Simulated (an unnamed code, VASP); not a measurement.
One calculation of BN, two programs

File POSCAR:

```
BN
1.0
    2.5050000000      0.0000000000      0.0000000000
   -1.2525000000      2.1693936365      0.0000000000
    0.0000000000      0.0000000000     28.0000000000
B N
1 1
Direct
    0.3333333333      0.6666666667      0.5076607143
    0.6666666667      0.3333333333      0.4923392857
```

INCAR.step1

```
  PREC = Accurate
  ENCUT = 580
  ISMEAR = 0
  SIGMA = 0.02
  LREAL = False
  LASPH = True
  NELM = 120
  LDIPOL = True
  IDIPOL = 3
  DIPOL = 0.5 0.5 0.500
  NBANDS = 11
  GGA = PE
  ALGO = Normal
  EDIFF = 1E-5
  LWAVE = True
  LCHARG = False
  GGA_COMPAT = False
  NELMDL = -8
```

INCAR.step2

```
  PREC = Accurate
  ENCUT = 580
  EDIFF = 1E-6
  ISMEAR = 0
  SIGMA = 0.02
  LREAL = False
  LASPH = True
  NELM = 120
  ALGO = Normal
  ISIF = 2
  LWAVE = False
  LCHARG = True
  LDIPOL = True
  IDIPOL = 3
  DIPOL = 0.5 0.5 0.500
  METAGGA = R2SCAN
  LMIXTAU = True
  LELF = True
  LVHAR = True
  LVACPOTAV = True
  NBANDS = 11
  ISTART = 1
  GGA_COMPAT = False
```

The input KPOINTS:

```
Automatic mesh
0
Gamma
  12 12 1
```

Input for the unnamed code:

```yaml
crystal:
  lattice:
    - [2.505, 0.0, 0.0]
    - [-1.2525, 2.1693936365, 0.0]
    - [0.0, 0.0, 28.0]
  atoms:
    - { symbol: B, position: [0.3333333333, 0.6666666667, 0.5076607143] }
    - { symbol: "N", position: [0.6666666667, 0.3333333333, 0.4923392857] }
  periodic: [true, true, false]
basis:
  ecutwfc: 500
kpoints:
  mp_grid: { grid: [12, 12, 1] }
hamiltonian:
  xc: r2scan
scf:
  occupations: { method: gaussian, width: 0.02 }
output:
  forces: true
  stress: true
  eigenvalues: true
```

Alike in both runs: task single point; functional r2SCAN; k mesh 12 × 12 × 1; occupations gaussian, width 0.02 eV; no spin polarisation.

```csv
,VASP,unnamed code
version,VASP 6.6.1,unnamed code
potentials or method,"VASP PAW PBE potentials, release 64 (B, N), cutoff 580 eV","scalar-relativistic, plane waves, PAW"
valence electrons in the cell,8,8
```

|  | VASP | unnamed code | unnamed code less VASP |
| --- | --- | --- | --- |
| gap on the k mesh at the Fermi level (eV) | 3.33 | 3.34 | +0.005 |
| least direct gap on the mesh (eV) | 3.33 | 3.34 | +0.005 |
| rms of the force components (eV/Å) | 3.812 | 3.822 | +0.0104 |

VASP's potentials were made for PBE, not for r2SCAN. Atom by atom the forces differ by 0.010 eV/Å (rms over components). The functional is the same, so the differences come from potentials, cutoffs and numerics.

How long it took:

|  | unnamed code | VASP |
| --- | --- | --- |
| wall time | 2.6 s | not given |
| run on | 4 threads | 1 core |
| processor | Arm Neoverse V1 | AMD EPYC 9R45 (Zen 5) |
| launch command | `dft run input.yaml --threads 4 --pin off --max-ram 12288MiB --backend cpu --events-out ev --progress --plain --runs-dir out` | `mpirun -np 1 vasp_std > vasp.out` |

Each run was timed once on a shared host, so it is rough. A time includes anything else that the run computed. The unnamed code was a development build.
